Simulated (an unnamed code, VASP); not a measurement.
## Two plane-wave programs on LiSi3N2

```
Li Si N
1.0
     2.49624    1.44120    3.94941
    -2.49624    1.44120    3.94941
     0.00000   -2.88241    3.94941
Li Si N
1 3 2
Direct
  0.00000 0.00000 0.00000
  0.00000 0.50000 0.00000
  0.50000 0.00000 0.00000
  0.00000 0.00000 0.50000
  0.62569 0.62569 0.62569
  0.37431 0.37431 0.37431
```

Change from the starting cell: species swapped into the Y2Al3Fe type (R-3m, No. 166).

Alike in both runs: task single point; functional PBE; k mesh 6 × 6 × 6; occupations gaussian, width 0.1 eV; no spin polarisation.

```csv
,VASP,unnamed code
version,VASP 6.6.1,unnamed code
potentials or method,"VASP PAW PBE potentials, release 64 (Li_sv, Si, N)","scalar-relativistic, plane waves, PAW"
plane-wave cutoff (eV),520,420
valence electrons in the cell,25,25
```

```csv
,VASP,unnamed code,unnamed code less VASP
gap on the k mesh at the Fermi level (eV),none,none,-
rms of the force components (eV/Å),0.116,0.116,-0.0001
```

Atom by atom the forces differ by 0.000 eV/Å (rms over components). A gap of «none» marks a metal or a gap that the smearing closes. With one functional, cell and mesh, what is left measures potentials, basis and numerics.

Noted on VASP's run: the cutoff is under 1.25 times that of the potentials, so the pressure is a little rough.

Run times:

|  | VASP | unnamed code |
| --- | --- | --- |
| wall time | not given | 7.2 s |
| run on | 1 core | 1 thread |
| processor | virtual AMD Turin | AMD EPYC (Zen 3) |
| launch command | `mpirun -np 1 vasp_std > vasp.out` | `dft run input.yaml --threads 1 --pin off --max-ram 2560MiB --backend cpu --events-out ev --progress --plain --runs-dir out` |

Each run was timed once on a shared host, so it is rough. A time includes anything else that the run computed. The unnamed code was a development build.
